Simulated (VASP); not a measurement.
# AlCr2C (P6_3/mmc) in VASP: a series of runs, part 2 of 2

VASP 6.6.1. The steps go on from the part before.

**3. Single point, PBE**

This run uses another cell than the first one, of 11.10 Å³/atom.

INCAR

```
SYSTEM = AlCr2C
PREC = Accurate
ENCUT = 520
EDIFF = 1E-7
ISMEAR = 0
SIGMA = 0.1
LREAL = .FALSE.
LASPH = .TRUE.
NELM = 100
ALGO = Normal
ISIF = 2
LWAVE = .FALSE.
LCHARG = .FALSE.
GGA = PE
NBANDS = 41
```

KPOINTS

```
regular mesh
0
G
  18 18 4
  0 0 0
```

POSCAR

```
AlCr2C
1.0
    2.8404503457      0.0000000000      0.0000000000
   -1.4202251729      2.4599021576      0.0000000000
    0.0000000000      0.0000000000     12.7034315120
Al Cr C
2 4 2
Direct
    0.6666666667      0.3333333333      0.2500000000
    0.3333333333      0.6666666667      0.7500000000
    0.3333333333      0.6666666667      0.4157418987
    0.6666666667      0.3333333333      0.9157418987
    0.6666666667      0.3333333333      0.5842581013
    0.3333333333      0.6666666667      0.0842581013
    0.0000000000      0.0000000000      0.5000000000
    0.0000000000      0.0000000000      0.0000000000
```

Potentials or basis: VASP PAW PBE potentials, release 64 (Al, Cr_pv, C).

Command:

```
$ cat potpaw_PBE.64/Al/POTCAR potpaw_PBE.64/Cr_pv/POTCAR potpaw_PBE.64/C/POTCAR > POTCAR
$ mpirun -np 1 vasp_std > vasp.out
```

OUTCAR:

```text
SYSTEM = AlCr2C
   PREC = Accurate
   ENCUT = 520
   EDIFF = 1E-7
   ISMEAR = 0
   LREAL = .FALSE.
   LASPH = .TRUE.
   NELM = 100
   ISIF = 2
   GGA = PE

 ion  position               nearest neighbor table
   1  0.667  0.333  0.250-   3 2.67   6 2.67   3 2.67   6 2.67   3 2.67   6 2.67
   2  0.333  0.667  0.750-   4 2.67   5 2.67   4 2.67   5 2.67   4 2.67   5 2.67
   3  0.333  0.667  0.416-   7 1.96   7 1.96   7 1.96   1 2.67   1 2.67   1 2.67   5 2.70   5 2.70
                             5 2.70
   4  0.667  0.333  0.916-   8 1.96   8 1.96   8 1.96   2 2.67   2 2.67   2 2.67   6 2.70   6 2.70
                             6 2.70
   5  0.667  0.333  0.584-   7 1.96   7 1.96   7 1.96   2 2.67   2 2.67   2 2.67   3 2.70   3 2.70
                             3 2.70
   6  0.333  0.667  0.084-   8 1.96   8 1.96   8 1.96   1 2.67   1 2.67   1 2.67   4 2.70   4 2.70
                             4 2.70
   7  0.000  0.000  0.500-   3 1.96   5 1.96   5 1.96   3 1.96   5 1.96   3 1.96
   8  0.000  0.000  0.000-   4 1.96   6 1.96   4 1.96   6 1.96   4 1.96   6 1.96

  LATTYP: Found a hexagonal cell.
 ALAT       =     2.8404503457
 C/A-ratio  =     4.4723300765

  Lattice vectors:

 A1 = (   2.8404503457,   0.0000000000,   0.0000000000)
 A2 = (  -1.4202251729,   2.4599021576,   0.0000000000)
 A3 = (   0.0000000000,   0.0000000000,  12.7034315120)

Analysis of symmetry for initial positions (statically):
=====================================================================
 Subroutine PRICEL returns:
 Original cell was already a primitive cell.

 Routine SETGRP: Setting up the symmetry group for a
 hexagonal supercell.

 Subroutine GETGRP returns: Found 24 space group operations
 (whereof 12 operations were pure point group operations)
 out of a pool of 24 trial point group operations.

The static configuration has the point symmetry D_3d.
 The point group associated with its full space group is D_6h.

Analysis of symmetry for dynamics (positions and initial velocities):
[... 148 lines left out ...]
   LORBIT       =      0    0 simple, 1 ext, 2 COOP (PROOUT), +10 PAW based schemes
   GGA     = PE    functional components
   LHFCALC =     F    Hartree Fock is set to
   AEXX    =    0.0000 exact exchange contribution
   IVDW    =     0    specifies the selected vdW correction
   LEPSILON=     F    determine dielectric tensor
   LRPA    =     F    only Hartree local field effects (RPA)
 non-spin polarized calculation
 Gauss-broadening in eV      SIGMA  =   0.10
  energy-cutoff  :      520.00
  volume of cell :       88.76
 maximum number of plane-waves:      2409
 NGX is ok and might be reduce to    24
   NGX = 11   NGY = 11   NGZ = 47

 number of electron      61.9999995 magnetization

 Free energy of the ion-electron system (eV)
  ---------------------------------------------------
  ext. energy  EPLUGINS =         0.00000000
  ---------------------------------------------------
  free energy    TOTEN  =       -65.50490983 eV

  energy without entropy =      -65.47454069  energy(sigma->0) =      -65.48972526

 E-fermi :   9.9460     XC(G=0): -12.4574

 val. band max:        9.9458435780   @ k =   0.2778   0.1667   0.2500
 cond. band min:       9.9485999515   @ k =   0.3333   0.0556   0.2500
 fundamental gap:      0.0027563735
 Fermi energy:         9.9460422500

 k-point     1 :       0.0000    0.0000    0.0000
  band No.  band energies     occupation
      1     -33.4615      2.00000
      2     -33.4602      2.00000
      3     -33.2547      2.00000
      4     -33.2547      2.00000
      5     -33.2547      2.00000
      6     -33.2547      2.00000
[... 1045 lines left out ...]
     40      12.5301      0.00000
     41      12.8138      0.00000

 [... further k-points ...]

------------------------ aborting loop because EDIFF is reached ----------------------------------------

  FORCE on cell =-STRESS in cart. coord.  units (eV):
  Direction    XX          YY          ZZ          XY          YZ          ZX
  --------------------------------------------------------------------------------------
  -------------------------------------------------------------------------------------
  Total        0.0825214      0.0825214     -0.0091691     -0.0000000      0.0000000      0.0000000
  in kB        1.4895358      1.4895358     -0.1655044     -0.0000000      0.0000000      0.0000000
  external PRESSURE =       0.9378558 kB  Pullay stress =       0.0000000 kB

 VOLUME and BASIS-vectors are now :
 -----------------------------------------------------------------------------
  energy-cutoff  :      520.00
  volume of cell :       88.76
      direct lattice vectors                 reciprocal lattice vectors
     2.840450346  0.000000000  0.000000000     0.352056850  0.203260117  0.000000000
    -1.420225173  2.459902158  0.000000000     0.000000000  0.406520234  0.000000000
     0.000000000  0.000000000 12.703431512     0.000000000  0.000000000  0.078718888

 POSITION                                       TOTAL-FORCE (eV/Angst)
 -----------------------------------------------------------------------------------
      1.42023      0.81997      3.17586         0.000000     -0.000000      0.000000
     -0.00000      1.63993      9.52757        -0.000000      0.000000      0.000000
     -0.00000      1.63993      5.28135        -0.000000      0.000000     -0.042106
      1.42023      0.81997     11.63306        -0.000000      0.000000     -0.042106
      1.42023      0.81997      7.42208         0.000000     -0.000000      0.042106
     -0.00000      1.63993      1.07037         0.000000     -0.000000      0.042106
      0.00000      0.00000      6.35172        -0.000000      0.000000      0.000000
      0.00000      0.00000      0.00000        -0.000000      0.000000      0.000000
 -----------------------------------------------------------------------------------
    total drift:                                0.000000     -0.000000      0.000000

  FREE ENERGIE OF THE ION-ELECTRON SYSTEM (eV)
  ---------------------------------------------------
  free  energy   TOTEN  =       -65.5049098259 eV

  energy  without entropy=      -65.4745406940  energy(sigma->0) =      -65.48972526
```

OSZICAR:

```text
N       E                     dE             d eps       ncg     rms          rms(c)
DAV:   1     0.741533095798E+03    0.74153E+03   -0.33535E+04  9118   0.169E+03
DAV:   2    -0.145325292220E+02   -0.75607E+03   -0.72789E+03  9133   0.511E+02
DAV:   3    -0.793704388307E+02   -0.64838E+02   -0.62697E+02 11949   0.147E+02
DAV:   4    -0.815065446124E+02   -0.21361E+01   -0.21067E+01 11320   0.246E+01
DAV:   5    -0.815511293738E+02   -0.44585E-01   -0.44532E-01 11394   0.389E+00    0.431E+01
DAV:   6    -0.733040237827E+02    0.82471E+01   -0.22821E+02 12051   0.971E+01    0.228E+01
DAV:   7    -0.661982546640E+02    0.71058E+01   -0.76556E+01 11577   0.610E+01    0.958E+00
DAV:   8    -0.655852968177E+02    0.61296E+00   -0.52460E+00 11086   0.135E+01    0.294E+00
DAV:   9    -0.655093657307E+02    0.75931E-01   -0.54547E-01 12183   0.438E+00    0.896E-01
DAV:  10    -0.655053995506E+02    0.39662E-02   -0.32489E-02 10735   0.139E+00    0.318E-01
DAV:  11    -0.655049479532E+02    0.45160E-03   -0.50385E-03 12496   0.339E-01    0.885E-02
DAV:  12    -0.655049114023E+02    0.36551E-04   -0.39197E-04 11540   0.164E-01    0.294E-02
DAV:  13    -0.655049131070E+02   -0.17048E-05   -0.42747E-05 13066   0.408E-02    0.118E-02
DAV:  14    -0.655049099087E+02    0.31984E-05   -0.20566E-06 11925   0.150E-02    0.227E-03
DAV:  15    -0.655049098259E+02    0.82745E-07   -0.37548E-07  9439   0.424E-03
   1 F= -.65504910E+02 E0= -.65489725E+02  d E =-.303691E-01
```

Run time: 4.6 min. Hardware: 1 thread of Intel Xeon Platinum 8488C (Sapphire Rapids), shared host; peak memory 0.45 GiB.

Results:

```yaml
Free_energy: -65.5049 eV
Pressure: 0.1 GPa
Largest_force: 0.042 eV/Å
Band_gap_on_the_k_mesh: zero (bands 31 and 32 overlap by 0.85 eV)
```

Forces in eV/Å, atoms in the order of the input:
```
Al   0.000  0.000  0.000
Al   0.000  0.000  0.000
Cr   0.000  0.000 -0.042
Cr   0.000  0.000 -0.042
Cr   0.000  0.000  0.042
Cr   0.000  0.000  0.042
C    0.000  0.000  0.000
C    0.000  0.000  0.000
```

Levels at points of the mesh, in eV from the Fermi level:
```csv
k point,band 29,band 30,band 31,band 32,band 33,band 34
"(0.00, 0.00, 0.00)",-1.05,-1.05,-0.23,-0.23,-0.20,-0.20
"(0.50, 0.00, 0.00)",0.12,0.29,0.40,0.41,0.80,0.81
"(0.00, 0.00, 0.50)",-1.05,-1.05,-0.21,-0.21,-0.21,-0.21
"(0.50, 0.00, 0.50)",0.27,0.27,0.34,0.34,0.81,0.81
```

Caveat: the run has no spin polarisation.
